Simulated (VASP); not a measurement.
AlGaN2:

```
Al N Ga
1.0
     2.92257    0.00000    0.00000
     0.00000    2.92257    0.00000
     0.00000    0.00000    4.13723
Al N Ga
1 2 1
Direct
  0.00000 0.00000 0.00000
  0.00000 0.00000 0.50000
  0.50000 0.50000 0.00000
  0.50000 0.50000 0.50000
```

Base run:

- Program: VASP 6.6.1
- Functional: PBE
- Potentials or basis: VASP PAW PBE potentials, release 64 (Al, N, Ga_d)
- Cutoff: 600 eV
- k mesh: 6 × 6 × 6
- Occupations: gaussian, width 0.01 eV
- Spin: no spin polarisation

Its results: band gap on the k mesh 1.17 eV (least direct gap 2.31 eV); pressure 7.5 GPa.

Problem. The run is repeated on the same cell with these changes: functional from PBE to r2SCAN; cutoff from 600 eV to 660 eV. What comes out?

Solution. Band gap on the k mesh 1.72 eV (least direct gap 2.92 eV); pressure 0.4 GPa.

Caveats: the cell stands under pressure (at least some runs); the PAW data sets were made with another functional, which shifts forces and pressure a little (at least some runs).

A k mesh can miss the band edges.

Wall-clock times with 4 atoms in the input: PBE single point, 23 s on one MPI rank of Intel Xeon 8481C; r2SCAN single point, 72 s on one MPI rank of Intel Xeon (Emerald Rapids). The times give a sense of scale, and aren't a controlled comparison. The hosts were shared with other jobs, which can slow a run.
